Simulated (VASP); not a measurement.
Write the native input for VASP 6.6.1 that does the following.

| Item | Value |
| --- | --- |
| Task | single point |
| Functional | LDA |
| Potentials or basis | VASP PAW LDA potentials, release 64 (Cs_sv, Ca_sv, H) |
| Cutoff | 520 eV |
| k mesh | 6 × 6 × 6 |
| Occupations | gaussian, width 0.05 eV |
| Spin | no spin polarisation |
| Dipole correction | no |
| Further INCAR settings | ALGO = Normal; EDIFF = 1e-06; NBANDS = 19 |

The structure of CsCaH3 lies in POSCAR:

```
CsCaH3
1.0
    4.5466377059      0.0000000000      0.0000000000
    0.0000000000      4.5466377059      0.0000000000
    0.0000000000      0.0000000000      4.7739695912
Cs Ca H
1 1 3
Direct
    0.0000000000      0.0000000000      0.0000000000
    0.5000000000      0.5000000000      0.5000000000
    0.5000000000      0.0000000000      0.5000000000
    0.0000000000      0.5000000000      0.5000000000
    0.5000000000      0.5000000000      0.0000000000
```

This cell differs from its parent crystal: ratio of the length along z to the lengths across it x 1.05, volume and fractional coordinates fixed.

These files were run (other wordings do the same):

INCAR

```
SYSTEM = CsCaH3
PREC = Accurate ; ENCUT = 520
EDIFF = 1E-6 ; ISMEAR = 0
SIGMA = 0.05 ; LREAL = .FALSE.
LASPH = .TRUE. ; NELM = 60
ALGO = Normal ; ISIF = 2
LWAVE = .FALSE. ; LCHARG = .TRUE.
LELF = .TRUE. ; LVHAR = .TRUE.
NBANDS = 19
```

KPOINTS

```
regular mesh
0
G
  6 6 6
  0 0 0
```

Potentials or basis: VASP PAW LDA potentials, release 64 (Cs_sv, Ca_sv, H).

The run is started by

```bash
$ cat potpaw_LDA.64/Cs_sv/POTCAR potpaw_LDA.64/Ca_sv/POTCAR potpaw_LDA.64/H/POTCAR > POTCAR
$ mpirun -np 1 vasp_std > vasp.out
```

It gave:

```
Pressure               : -2.3 GPa
Band gap on the k mesh : 2.70 eV (least direct gap 2.75 eV)
```

Caveat: spin-orbit coupling is left out, which moves the levels of the heavy elements.

Run time: 26 s on 1 thread of Intel Xeon 8481C, on a shared host, peak memory 0.23 GiB.
